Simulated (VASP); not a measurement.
SnO2:

```
CELL_PARAMETERS angstrom
4.23802 0.00000 0.00000
0.00000 4.78175 0.00000
0.00000 0.00000 3.23018
ATOMIC_POSITIONS crystal
Sn 0.50000 0.50000 0.50000
Sn 0.00000 0.00000 0.00000
O 0.30598 0.30618 0.00000
O 0.80598 0.19382 0.50000
O 0.19402 0.80618 0.50000
O 0.69402 0.69382 0.00000
```

| Quantity | Value |
| --- | --- |
| Program | VASP 6.6.1 |
| Task | relaxation of the atoms |
| Functional | LDA |
| Potentials or basis | VASP PAW LDA potentials, release 64 (Sn_d, O) |
| Cutoff | 520 eV |
| k mesh | 6 × 6 × 10 |
| Occupations | gaussian, width 0.05 eV |
| Spin | no spin polarisation |

At the start: pressure 19.8 GPa; volume 10.91 Å³/atom.

How do energy, volume and symmetry change on relaxing?

Over 15 steps the energy falls by 8.2 meV/atom at a fixed cell; space group Pnnm (No. 58, to 0.1 Å) before and after.

The path:
```
step  energy change (eV)  largest force (eV/Å)  pressure (GPa)
   1              0.0000                0.2711           19.84
   2             -0.0038                0.1596           19.93
   3             -0.0048                0.0648           19.89
   4             -0.0056                0.0661           19.89
   5             -0.0080                0.0695           19.86
   6             -0.0132                0.0761           19.75
   7             -0.0244                0.0809           19.41
   8             -0.0449                0.0555           18.19
   9              0.0050                0.3543           14.14
  10             -0.0482                0.0465           17.67
  11             -0.0493                0.0570           17.13
  12             -0.0302                0.5050           16.82
  13             -0.0494                0.0120           17.08
  14             -0.0495                0.0106           17.21
  15             -0.0495                0.0074           17.20
```

Final structure:
```
Sn O
1.0
     4.23802    0.00000    0.00000
     0.00000    4.78175    0.00000
     0.00000    0.00000    3.23018
Sn O
2 4
Direct
  0.50000 0.50000 0.50000
  0.00000 0.00000 0.00000
  0.27570 0.33318 0.00000
  0.77570 0.16682 0.50000
  0.22430 0.83318 0.50000
  0.72430 0.66682 0.00000
```

Cost: the LDA relaxation behind this (6 atoms in its input) took 4.3 min on 2 MPI ranks of AMD EPYC 9R45 (Zen 5). Command: `mpirun -np 2 vasp_std > vasp.out`. The host was shared, so the time is rough.
